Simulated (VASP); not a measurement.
Cd3SeS2: single point with PBE

Crystal: Cd3SeS2.

```xyz
12
Lattice="6.3875 -3.6866 0.0000 6.3875 3.6866 0.0000 0.0000 0.0000 6.9343" Properties=species:S:1:pos:R:3 pbc="T T T"
Cd    4.1924   -1.1920    0.8989
Cd    8.5826    1.1920    4.3660
Cd    6.3875   -2.3807    4.2567
Cd    6.3875    2.3807    0.7896
Cd    8.5826   -1.1920    0.8989
Cd    4.1924    1.1920    4.3660
Se    6.3875   -2.4338    6.9360
Se    6.3875    2.4338    3.4689
S     4.2364   -1.2157    3.4728
S     8.5386    1.2157    0.0056
S     8.5386   -1.2157    3.4728
S     4.2364    1.2157    0.0056
```

```yaml
Program: VASP 6.6.1
Task: single point
Functional: PBE
Potentials_or_basis: VASP PAW PBE potentials, release 64 (Cd, Se, S)
Cutoff: 520 eV
k_mesh: 6 × 6 × 4
Occupations: gaussian, width 0.02 eV
Spin: no spin polarisation
Dipole_correction: no
Further_INCAR_settings: ALGO = Normal; EDIFF = 1e-06; NBANDS = 66
```

The pressure is 0.3 GPa. The largest force is 0.008 eV/Å and the band gap on the k mesh is 0.91 eV.

Forces in eV/Å, atoms in the order of the input:
```
Cd   0.001 -0.003 -0.001
Cd  -0.001  0.003 -0.001
Cd   0.000  0.000 -0.008
Cd   0.000  0.000 -0.008
Cd  -0.001 -0.003 -0.001
Cd   0.001  0.003 -0.001
Se   0.000 -0.004  0.007
Se   0.000  0.004  0.007
S    0.001 -0.004  0.001
S   -0.001  0.004  0.001
S   -0.001 -0.004  0.001
S    0.001  0.004  0.001
```

Levels at points of the mesh, in eV from the valence-band top:
```tsv
k point	band 51	band 52	band 53	band 54	band 55	band 56	band 57	band 58
(0.00, 0.00, 0.00)	-0.66	-0.03	0.00	0.00	0.91	2.52	4.58	4.58
(0.50, 0.00, 0.00)	-0.66	-0.64	-0.56	-0.48	3.11	3.15	3.43	3.67
(0.50, 0.50, 0.00)	-0.69	-0.63	-0.53	-0.44	3.08	3.17	3.43	3.68
(0.00, 0.00, 0.50)	-0.35	-0.35	-0.35	-0.35	2.59	2.59	4.04	4.04
(0.50, 0.00, 0.50)	-0.99	-0.99	-0.94	-0.94	3.25	3.25	3.81	3.81
(0.50, 0.50, 0.50)	-1.09	-1.09	-0.90	-0.90	3.25	3.25	3.81	3.81
```

Wall time 14 min on 1 thread of Intel(R) Xeon(R) 6975P-C (Granite Rapids), with other jobs on the host, peak memory 0.83 GiB.
